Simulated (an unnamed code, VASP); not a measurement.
**Fe3Co in VASP and in the unnamed code**

Contents of POSCAR:

```
Fe3Co
1.0
    4.0235794450      0.0000000000      0.0000000000
    0.0000000000      4.0235794450      0.0000000000
    0.0000000000      0.0000000000      2.8277051700
Fe Co
3 1
Direct
    0.5000000000      0.5000000000      0.0000000000
    0.5000000000      0.0000000000      0.5000000000
    0.0000000000      0.5000000000      0.5000000000
    0.0000000000      0.0000000000      0.0000000000
```

The input INCAR.step1:

```
ALGO = Normal
EDIFF = 1E-4
ENCUT = 520
GGA = PE
ISMEAR = 0
ISPIN = 2
LASPH = T
LCHARG = F
LMAXMIX = 4
LREAL = F
LWAVE = T
MAGMOM = 2.96 3.16 3.16 2.11
NBANDS = 28
NELM = 150
PREC = Accurate
SIGMA = 0.2
```

File INCAR.step2:

```
ALGO = Normal
EDIFF = 1E-7
ENCUT = 520
ISIF = 2
ISMEAR = 0
ISPIN = 2
ISTART = 1
LASPH = T
LCHARG = F
LMAXMIX = 4
LMIXTAU = T
LORBIT = 11
LREAL = F
LWAVE = F
MAGMOM = 2.96 3.16 3.16 2.11
METAGGA = R2SCAN
NBANDS = 28
NELM = 150
PREC = Accurate
SIGMA = 0.2
```

Contents of KPOINTS:

```
k-points
0
Gamma
  5 5 7
```

Input for the unnamed code:

```yaml
crystal:
  lattice:
    - [4.023579445, 0.0, 0.0]
    - [0.0, 4.023579445, 0.0]
    - [0.0, 0.0, 2.82770517]
  atoms:
    - { symbol: Fe, position: [0.5, 0.5, 0.0], spin: 2.96 }
    - { symbol: Fe, position: [0.5, 0.0, 0.5], spin: 3.16 }
    - { symbol: Fe, position: [0.0, 0.5, 0.5], spin: 3.16 }
    - { symbol: Co, position: [0.0, 0.0, 0.0], spin: 2.11 }
basis:
  ecutwfc: 500
kpoints:
  mp_grid: { grid: [5, 5, 7] }
hamiltonian:
  xc: r2scan
scf:
  occupations: { method: gaussian, width: 0.2 }
output:
  forces: true
  stress: true
  eigenvalues: true
  populations: true
magnetization:
  spin_polarized: true
```

Alike in both runs: task single point; functional r2SCAN; k mesh 5 × 5 × 7; occupations gaussian, width 0.2 eV; collinear spin.

```csv
,VASP,unnamed code
version,VASP 6.6.1,unnamed code
potentials or method,"VASP PAW PBE potentials, release 64 (Fe, Co)","scalar-relativistic, plane waves, PAW"
plane-wave cutoff (eV),520,500
valence electrons in the cell,33,65
```

```csv
,VASP,unnamed code,unnamed code less VASP
gap on the k mesh at the Fermi level (eV),none,none,-
pressure (GPa),0.1,0.3,+0.22
"traceless stress, the component that is largest in VASP (GPa)",-0.23,-0.32,-0.097
net moment per atom (μB),2.44,2.44,+0.002
size of the moment on the site where the two differ most (μB),1.81,1.92,+0.106
```

VASP's potentials were made for PBE, not for r2SCAN. Site moments also hang on the region over which each program counts them. A gap of «none» marks a metal or a gap that the smearing closes. With one functional, cell and mesh, what is left measures potentials, basis and numerics. VASP's potentials hold 33 valence electrons a cell and the unnamed code's 65, so a difference there can come from the potentials and not from the codes. The unnamed code's warnings: stability check not made.

Time and hardware:

- unnamed code: 16 s of wall time on 1 thread of an Intel Xeon 6975P-C (Granite Rapids), started by `dft run input.yaml --threads 1 --pin off --max-ram 2560MiB --backend cpu --events-out ev --progress --plain --runs-dir out`.

Each time is that of a single run on a host shared with other jobs, which can slow it. A time includes anything else that the run computed. The unnamed code was a development build. These times show the scale of the cost.
